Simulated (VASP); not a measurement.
A run of VASP 6.6.1 is set up as follows.

INCAR

```
PREC = Accurate ; ENCUT = 500
EDIFF = 1E-6 ; ISMEAR = 0
SIGMA = 0.1 ; LREAL = F
LASPH = T ; NELM = 120
ALGO = Normal ; ISIF = 2
LWAVE = F ; LCHARG = F
GGA = PS ; IVDW = 13
NBANDS = 8 ; GGA_COMPAT = F
```

KPOINTS

```
regular mesh
0
Gamma
  24 24 24
```

File POSCAR:

```
P
1.0
   -1.4909764175      1.4909764175      1.4909764175
    1.4909764175     -1.4909764175      1.4909764175
    1.4909764175      1.4909764175     -1.4909764175
P
1
Direct
    0.0000000000      0.0000000000      0.0000000000
```

Potentials or basis: VASP PAW PBE potentials, release 64 (P).

Run with:

```console
$ cat potpaw_PBE.64/P/POTCAR > POTCAR
$ mpirun -np 1 vasp_std > vasp.out
```

What does it give for the pressure?

0.2 GPa.

Estimate the band gap on the k mesh.

zero (an odd number of electrons rules out a gap without spin polarisation).

Predict the dispersion energy per atom.

-0.311 eV.

Caveat: the PAW data sets were made with another functional, which shifts forces and pressure a little; an odd number of electrons without spin polarisation forces a metal; a magnetic or distorted state may lie lower.

Time and hardware: the PBEsol+D4 single point behind this took 35 s on one MPI rank of Intel Xeon 8481C. The host was shared, so the time is rough.
